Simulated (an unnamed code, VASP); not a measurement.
**One calculation of Ni, two programs**

POSCAR

```
Ni
1.0
    0.0000000000      1.7392116818      1.7392116818
    1.7392116818      0.0000000000      1.7392116818
    1.7392116818      1.7392116818      0.0000000000
Ni
1
Direct
    0.0000000000      0.0000000000      0.0000000000
```

INCAR.step1

```
SYSTEM = Ni
ALGO = Normal ; EDIFF = 1E-4
ENCUT = 520 ; GGA = PE
ISMEAR = 0 ; ISPIN = 2
LASPH = .True. ; LCHARG = .False.
LMAXMIX = 4 ; LREAL = .False.
LWAVE = .True. ; MAGMOM = 0.9
NBANDS = 15 ; NELM = 150
PREC = Accurate ; SIGMA = 0.05
```

File INCAR.step2:

```
SYSTEM = Ni
ALGO = Normal ; EDIFF = 1E-8
ENCUT = 520 ; ISIF = 2
ISMEAR = 0 ; ISPIN = 2
ISTART = 1 ; LASPH = .True.
LCHARG = .False. ; LEFG = .True.
LMAXMIX = 4 ; LMIXTAU = .True.
LORBIT = 11 ; LREAL = .False.
LWAVE = .False. ; MAGMOM = 0.9
METAGGA = R2SCAN ; NBANDS = 15
NELM = 150 ; PREC = Accurate
SIGMA = 0.05
```

KPOINTS

```
k-points
0
Gamma
  22 22 22
  0 0 0
```

Input for the unnamed code:

```yaml
crystal:
  lattice:
    - [0.0, 1.7392116818, 1.7392116818]
    - [1.7392116818, 0.0, 1.7392116818]
    - [1.7392116818, 1.7392116818, 0.0]
  atoms:
    - { symbol: Ni, position: [0.0, 0.0, 0.0], spin: 0.9 }
basis:
  ecutwfc: 500
  ecutrho_ratio: 4
kpoints:
  mp_grid: { grid: [22, 22, 22] }
hamiltonian:
  xc: r2scan
scf:
  occupations: { method: gaussian, width: 0.05 }
output:
  forces: true
  stress: true
  eigenvalues: true
  populations: true
  efg: { contact_densities: true, quadrupole_moments_barn: { Ni: 0.162 } }
magnetization:
  spin_polarized: true
checkpoint:
  read: start.run
  write: ck
  compress: false
  write_wavefunctions: false
  write_every: 100000
```

Alike in both runs: task electric field gradients; functional r2SCAN; k mesh 22 × 22 × 22; occupations gaussian, width 0.05 eV; collinear spin.

|  | VASP | unnamed code |
| --- | --- | --- |
| version | VASP 6.6.1 | unnamed code |
| potentials or method | VASP PAW PBE potentials, release 64 (Ni) | scalar-relativistic, plane waves, PAW |
| plane-wave cutoff (eV) | 520 | 500 |
| valence electrons in the cell | 10 | 18 |

VASP gave:

- gap on the k mesh at the Fermi level (eV): none
- pressure (GPa): 0.2
- net moment per atom (μB): 0.73
- size of the moment on the site where the two differ most (μB): 0.75

Problem. Estimate the unnamed code's values.

Solution. gap on the k mesh at the Fermi level (eV): none; pressure (GPa): 0.0; net moment per atom (μB): 0.75; size of the moment on the site where the two differ most (μB): 0.82.

VASP's potentials were made for PBE, not for r2SCAN. Site moments also hang on the region over which each program counts them. A gap of «none» marks a metal or a gap that the smearing closes. The functional is the same, so the differences come from potentials, cutoffs and numerics. VASP's potentials hold 10 valence electrons a cell and the unnamed code's 18, so a difference there can come from the potentials and not from the codes. The unnamed code's warnings: stability check not made.

Cost of the runs:

- unnamed code: 6.6 s of wall time on 1 thread of an Intel Xeon 6975P-C (Granite Rapids), started by `dft run input.yaml --threads 1 --pin off --max-ram 2560MiB --backend cpu --events-out ev --progress --plain --runs-dir out`.

Each run was timed once on a shared host, so it is rough. A run may also have computed things that aren't shown. The unnamed code was a development build.
